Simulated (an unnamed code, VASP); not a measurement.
# Two plane-wave programs on NbC

Contents of INCAR:

```
SYSTEM = NbC
ALGO = Normal
EDIFF = 1E-6
ENCUT = 600
GGA = PE
GGA_COMPAT = .FALSE.
ISIF = 2
ISMEAR = 0
LASPH = .TRUE.
LCHARG = .TRUE.
LELF = .TRUE.
LREAL = .FALSE.
LVHAR = .TRUE.
LWAVE = .FALSE.
NBANDS = 16
NELM = 120
PREC = Accurate
SIGMA = 0.1
```

The input KPOINTS:

```
k-points
0
G
  10 10 10
  0 0 0
```

File POSCAR:

```
NbC
1.0
    0.0000000000      2.2540454612      2.2540454612
    2.2540454612      0.0000000000      2.2540454612
    2.2540454612      2.2540454612      0.0000000000
Nb C
1 1
Direct
    0.0000000000      0.0000000000      0.0000000000
    0.5000000000      0.5000000000      0.5000000000
```

Input for the unnamed code:

```yaml
crystal:
  lattice:
    - [0.0, 2.2540454612, 2.2540454612]
    - [2.2540454612, 0.0, 2.2540454612]
    - [2.2540454612, 2.2540454612, 0.0]
  atoms:
    - { symbol: Nb, position: [0.0, 0.0, 0.0] }
    - { symbol: C, position: [0.5, 0.5, 0.5] }
basis:
  ecutwfc: 420
kpoints:
  mp_grid: { grid: [10, 10, 10] }
hamiltonian:
  xc: pbe
scf:
  occupations: { method: gaussian, width: 0.1 }
output:
  forces: true
  stress: true
  eigenvalues: true
```

Alike in both runs: task single point; functional PBE; k mesh 10 × 10 × 10; occupations gaussian, width 0.1 eV; no spin polarisation.

|  | VASP | unnamed code |
| --- | --- | --- |
| version | VASP 6.6.1 | unnamed code |
| potentials or method | VASP PAW PBE potentials, release 64 (Nb_sv, C) | scalar-relativistic, plane waves, PAW |
| plane-wave cutoff (eV) | 600 | 420 |
| valence electrons in the cell | 17 | 17 |

|  | VASP | unnamed code | unnamed code less VASP |
| --- | --- | --- | --- |
| gap on the k mesh at the Fermi level (eV) | none | none | - |
| pressure (GPa) | -5.2 | -4.6 | +0.64 |

A gap of «none» marks a metal or a gap that the smearing closes. With one functional, cell and mesh, what is left measures potentials, basis and numerics.

Cost of the runs:

- unnamed code: 2.2 s of wall time on 1 thread (processor not recorded), started by `dft run input.yaml --threads 1 --pin off --max-ram 1331MiB --backend cpu --events-out ev --progress --plain --runs-dir out`.

Each run was timed once on a shared host, so it is rough. A time includes anything else that the run computed. The unnamed code was a development build. These times show the scale of the cost.
